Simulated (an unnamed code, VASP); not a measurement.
SiC in VASP and in the unnamed code

```
Si C
1.0
     3.07520    0.00000    0.00000
    -1.53760    2.66320    0.00000
     0.00000    0.00000    5.04817
Si C
2 2
Direct
  0.33333 0.66667 0.00460
  0.66667 0.33333 0.50460
  0.33333 0.66667 0.42002
  0.66667 0.33333 0.88040
```

Alike in both runs: task single point; functional r2SCAN; k mesh 12 × 12 × 6; occupations gaussian, width 0.05 eV; no spin polarisation.

|  | VASP | unnamed code |
| --- | --- | --- |
| version | VASP 6.6.1 | unnamed code |
| potentials or method | VASP PAW PBE potentials, release 64 (Si, C) | scalar-relativistic, plane waves, PAW |
| plane-wave cutoff (eV) | 520 | 500 |
| valence electrons in the cell | 16 | 16 |

The unnamed code gave:

```
gap on the k mesh at the Fermi level (eV)                     : 2.55
least direct gap on the mesh (eV)                             : 4.60
pressure (GPa)                                                : 2.6
traceless stress, the component that is largest in VASP (GPa) : -4.07
rms of the force components (eV/Å)                            : 1.255
```

Estimate VASP's values.

gap on the k mesh at the Fermi level (eV): 2.56; least direct gap on the mesh (eV): 4.61; pressure (GPa): 2.4; traceless stress, the component that is largest in VASP (GPa): -4.00; rms of the force components (eV/Å): 1.257.

VASP's potentials were made for PBE, not for r2SCAN. Atom by atom the forces differ by 0.002 eV/Å (rms over components).

Run times:

- unnamed code: 3.8 s of wall time on 2 threads of a virtual AMD Turin (Zen 5), started by `dft run input.yaml --threads 2 --pin off --max-ram 5120MiB --backend cpu --events-out ev --progress --plain --runs-dir out`.

Each run was timed once on a shared host, so it is rough. A time includes anything else that the run computed. The unnamed code was a development build.
